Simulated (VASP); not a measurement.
Crystal: NiO2.

```
Ni O
1.0
     2.79878    0.00000    0.00000
    -1.39939    2.42382    0.00000
     0.00000    0.00000    4.61827
Ni O
1 2
Direct
  0.00000 0.00000 0.50000
  0.66667 0.33333 0.70604
  0.33333 0.66667 0.29396
```

| Property | Result |
| --- | --- |
| Program | VASP 6.6.1 |
| Task | relaxation of cell and atoms |
| Functional | LDA |
| Potentials or basis | VASP PAW LDA potentials, release 64 (Ni, O) |
| Cutoff | 600 eV |
| k mesh | 9 × 9 × 4 |
| Occupations | gaussian, width 0.1 eV |
| Spin | no spin polarisation |

At the start: pressure -10.7 GPa; volume 10.44 Å³/atom.

Problem. How do energy, volume and symmetry change on relaxing?

Solution. Over 15 steps the energy falls by 26.7 meV/atom and the volume is 9.16 Å³/atom (-12.3 %); space group P-3m1 (No. 164, to 0.1 Å) before and after.

Step by step:
```
step  energy change (eV)  largest force (eV/Å)  pressure (GPa)  volume (Å³)
   1              0.0000                0.8020          -10.66        31.33
   2              0.0835                1.5963           20.12        28.28
   3             -0.0572                0.0339           -0.45        30.08
   4             -0.0572                0.0524           -0.23        30.05
   5             -0.0587                0.0697           -0.33        29.97
   6             -0.0621                0.1210           -0.51        29.74
   7             -0.0653                0.2280           -0.83        29.26
   8             -0.0661                0.2223           -0.83        29.20
   9             -0.0684                0.2047           -0.84        29.02
  10             -0.0725                0.1720           -0.86        28.66
  11             -0.0781                0.1113           -0.65        27.94
  12             -0.0723                0.0037            0.92        26.51
  13             -0.0789                0.1148           -0.07        27.56
  14             -0.0789                0.1024            0.01        27.42
  15             -0.0800                0.0289           -0.38        27.49
```

Final structure:
```cif
data_structure
_symmetry_space_group_name_H-M 'P 1'
_symmetry_Int_Tables_number 1
_cell_length_a 2.7736
_cell_length_b 2.7736
_cell_length_c 4.1264
_cell_angle_alpha 90.000
_cell_angle_beta 90.000
_cell_angle_gamma 120.000
_cell_volume 27.49
loop_
_atom_site_label
_atom_site_type_symbol
_atom_site_fract_x
_atom_site_fract_y
_atom_site_fract_z
_atom_site_occupancy
Ni1 Ni 0.00000 0.00000 0.50000 1
O1 O 0.66667 0.33333 0.72205 1
O2 O 0.33333 0.66667 0.27795 1
```

Caveat: the run has no spin polarisation; the relaxation stopped at a loose force limit of 0.05 eV/Å, so its end isn't a converged minimum.

Cost: the LDA cell relaxation behind this (3 atoms in its input) took 2.8 min (wall time) on one MPI rank of Intel Xeon 8481C. The command was `mpirun -np 1 vasp_std > vasp.out`. The host was shared with other jobs.
